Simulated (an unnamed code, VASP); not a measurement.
YMg2O2: VASP beside the unnamed code

The input INCAR:

```
PREC = Accurate ; ENCUT = 840
EDIFF = 1E-6 ; ISMEAR = 0
SIGMA = 0.1 ; LREAL = False
LASPH = True ; NELM = 200
ALGO = Normal ; ISIF = 2
LWAVE = False ; LCHARG = False
ISPIN = 2 ; MAGMOM = 0 0 0 1 1
LORBIT = 11 ; LMAXMIX = 4
GGA = PE ; NBANDS = 34
GGA_COMPAT = False
```

Contents of KPOINTS:

```
Automatic mesh
0
Gamma
  4 4 4
```

The input POSCAR:

```
YMg2O2
1.0
   -3.3334402784      3.3334402784      2.7729303085
    3.3334402784     -3.3334402784      2.7729303085
    3.3334402784      3.3334402784     -2.7729303085
Y Mg O
1 2 2
Direct
    0.5000000000      0.5000000000      0.0000000000
    0.5000000000      0.0000000000      0.5000000000
    0.0000000000      0.5000000000      0.5000000000
    0.8750485931      0.8750485931      0.0000000000
    0.1249514069      0.1249514069      0.0000000000
```

Input for the unnamed code:

```yaml
crystal:
  lattice:
    - [-3.3334402784, 3.3334402784, 2.7729303085]
    - [3.3334402784, -3.3334402784, 2.7729303085]
    - [3.3334402784, 3.3334402784, -2.7729303085]
  atoms:
    - { symbol: "Y", position: [0.5, 0.5, 0.0] }
    - { symbol: Mg, position: [0.5, 0.0, 0.5] }
    - { symbol: Mg, position: [0.0, 0.5, 0.5] }
    - { symbol: O, position: [0.8750485931, 0.8750485931, 0.0], spin: 1.0 }
    - { symbol: O, position: [0.1249514069, 0.1249514069, 0.0], spin: 1.0 }
basis:
  ecutwfc: 420
kpoints:
  mp_grid: { grid: [4, 4, 4] }
hamiltonian:
  xc: pbe
scf:
  occupations: { method: gaussian, width: 0.1 }
  lower_state_search: "off"
output:
  forces: true
  stress: true
  eigenvalues: true
  populations: true
magnetization:
  spin_polarized: true
```

Alike in both runs: task single point; functional PBE; k mesh 4 × 4 × 4; occupations gaussian, width 0.1 eV; collinear spin.

```csv
,VASP,unnamed code
version,VASP 6.6.1,unnamed code
potentials or method,"VASP PAW PBE potentials, release 64 (Y_sv, Mg_sv, O)","scalar-relativistic, plane waves, PAW"
plane-wave cutoff (eV),840,420
valence electrons in the cell,43,43
```

|  | VASP | unnamed code | unnamed code less VASP |
| --- | --- | --- | --- |
| gap on the k mesh at the Fermi level (eV) | none | none | - |
| pressure (GPa) | 0.1 | 0.1 | +0.06 |
| traceless stress, the component that is largest in VASP (GPa) | 0.10 | -0.12 | -0.225 |
| rms of the force components (eV/Å) | 0.073 | 0.003 | -0.0698 |
| net moment per atom (μB) | 0.00 | 0.00 | 0.000 |

Atom by atom the forces differ by 0.075 eV/Å (rms over components). A gap of «none» marks a metal or a gap that the smearing closes. The unnamed code's warnings: seeded moment not kept.

The k mesh is coarse, so the values compare programs but aren't converged.

Run times:

- unnamed code: 7.8 s of wall time on 1 thread of an Arm Neoverse V2, started by `dft run input.yaml --threads 1 --pin off --max-ram 2560MiB --backend cpu --events-out ev --progress --plain --runs-dir out`.

Each time is that of a single run on a shared host, so it is rough. A run may also have computed things that aren't shown. The unnamed code was a development build. These times show the scale of the cost.
